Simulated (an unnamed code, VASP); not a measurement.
Zn3SnO in VASP and in the unnamed code

File INCAR:

```
SYSTEM = Zn3SnO
PREC = Accurate
ENCUT = 600
EDIFF = 1E-7
ISMEAR = 0
SIGMA = 0.1
LREAL = .FALSE.
LASPH = .TRUE.
NELM = 120
ALGO = Normal
ISIF = 3
LWAVE = .FALSE.
LCHARG = .FALSE.
GGA = PE
IBRION = 2
NSW = 100
EDIFFG = -0.01
GGA_COMPAT = .FALSE.
NELMIN = 4
```

KPOINTS

```
Automatic mesh
0
G
  6 10 6
  0 0 0
```

File POSCAR:

```
Zn3SnO
1.0
    4.9642673624      0.0000000000      0.0000000000
    0.0000000000      3.2048229685      0.0000000000
   -0.3517039714      0.0000000000      5.4459224037
Zn Sn O
3 1 1
Direct
    0.3116476050      0.5000000000      0.5041230849
    0.6193100292      0.0000000000      0.9517504825
    0.8859296021      0.0000000000      0.4029522437
    0.1179915076      0.5000000000      0.0021889660
    0.5551222960      0.0000000000      0.5789832130
```

Input for the unnamed code:

```yaml
crystal:
  lattice:
    - [4.9642673624, 0.0, 0.0]
    - [0.0, 3.2048229685, 0.0]
    - [-0.3517039714, 0.0, 5.4459224037]
  atoms:
    - { symbol: Zn, position: [0.311647605, 0.5, 0.5041230849] }
    - { symbol: Zn, position: [0.6193100292, 0.0, 0.9517504825] }
    - { symbol: Zn, position: [0.8859296021, 0.0, 0.4029522437] }
    - { symbol: Sn, position: [0.1179915076, 0.5, 0.002188966] }
    - { symbol: O, position: [0.555122296, 0.0, 0.578983213] }
basis:
  ecutwfc: 420
kpoints:
  mp_grid: { grid: [6, 10, 6] }
hamiltonian:
  xc: pbe
scf:
  occupations: { method: gaussian, width: 0.1 }
output:
  forces: true
  stress: true
  eigenvalues: true
relax:
  adjacent_minimum: "off"
  f_tol: 0.01
  max_steps: 80
  cell: { stress_tol: 0.05 }
```

Change from the starting cell: species swapped into the RbSnF3 type (P1, No. 1).

Alike in both runs: task relaxation of cell and atoms; functional PBE; k mesh 6 × 10 × 6; occupations gaussian, width 0.1 eV; no spin polarisation.

|  | VASP | unnamed code |
| --- | --- | --- |
| version | VASP 6.6.1 | unnamed code |
| potentials or method | VASP PAW PBE potentials, release 64 (Zn, Sn_d, O) | scalar-relativistic, plane waves, PAW |
| plane-wave cutoff (eV) | 600 | 420 |
| valence electrons in the cell | 56 | 56 |

The unnamed code gave:

```
gap on the k mesh at the Fermi level, each at its own relaxed structure (eV)  : none
relaxed volume (Å³/atom)                                                      : 17.52
relaxed length of the cell vector where the two differ most in proportion (Å) : 4.888
```

Q: What did VASP give for the same quantities?

A: gap on the k mesh at the Fermi level, each at its own relaxed structure (eV): none; relaxed volume (Å³/atom): 17.55; relaxed length of the cell vector where the two differ most in proportion (Å): 4.900.

A gap of «none» marks a metal or a gap that the smearing closes.

How long it took:

|  | VASP | unnamed code |
| --- | --- | --- |
| wall time | not given | 6.9 min |
| run on | 1 core | 1 thread |
| processor | Intel Xeon Platinum 8259CL (Skylake/Cascade Lake) | Arm Neoverse V2 |
| launch command | `mpirun -np 1 vasp_std > vasp.out` | `dft run input.yaml --threads 1 --pin off --max-ram 2560MiB --backend cpu --events-out ev --progress --plain --runs-dir out` |

Each run was timed once on a shared host, so it is rough. The unnamed code's time covers its whole relaxation, of 9 steps. The unnamed code was a development build.
